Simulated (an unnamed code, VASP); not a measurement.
## CsTl in VASP and in the unnamed code

```
CELL_PARAMETERS angstrom
-0.00464 4.67361 -0.00669
-0.00789 -0.00687 4.63098
9.39185 -0.00898 -0.01498
ATOMIC_POSITIONS crystal
Cs 0.50102 0.50047 0.24951
Cs 0.49993 0.49952 0.75011
Tl 0.99925 0.99829 0.99789
Tl 0.99979 0.00172 0.50249
```

Change from the starting cell: cell x2, atoms moved at random (sigma 0.15 Å) and cell strained at random (1.5 %), then relaxed without symmetry.

Alike in both runs: functional PBE; k mesh 6 × 6 × 4; occupations gaussian, width 0.2 eV; no spin polarisation.

The unnamed code relaxed the structure, and its values are those at the end. VASP's run is a single point on that final structure, the one shown.

|  | VASP | unnamed code |
| --- | --- | --- |
| version | VASP 6.6.1 | unnamed code |
| potentials or method | VASP PAW PBE potentials, release 64 (Cs_sv, Tl_d) | scalar-relativistic, plane waves, PAW |
| plane-wave cutoff (eV) | 520 | 420 |
| valence electrons in the cell | 44 | 44 |

|  | VASP | unnamed code | unnamed code less VASP |
| --- | --- | --- | --- |
| gap on the k mesh at the Fermi level (eV) | none | none | - |
| pressure (GPa) | 0.0 | 0.0 | +0.01 |
| rms of the force components (eV/Å) | 0.004 | 0.004 | 0.0000 |

A gap of «none» marks a metal or a gap that the smearing closes.

Neither program's run includes spin-orbit coupling.

How long it took:

|  | VASP | unnamed code |
| --- | --- | --- |
| wall time | not given | 166 s |
| run on | 1 core | 1 thread |
| processor | Intel Xeon Platinum 8488C (Sapphire Rapids) | Intel Xeon Platinum 8259CL (Skylake/Cascade Lake) |
| launch command | `mpirun -np 1 vasp_std > vasp.out` | `dft run input.yaml --threads 1 --pin off --max-ram 2048MiB --backend cpu --events-out ev --progress --plain --runs-dir out` |

Each time is that of a single run on a shared host, so it is rough. The unnamed code's time covers its whole relaxation, of 4 steps. The unnamed code was a development build. These times show the scale of the cost.
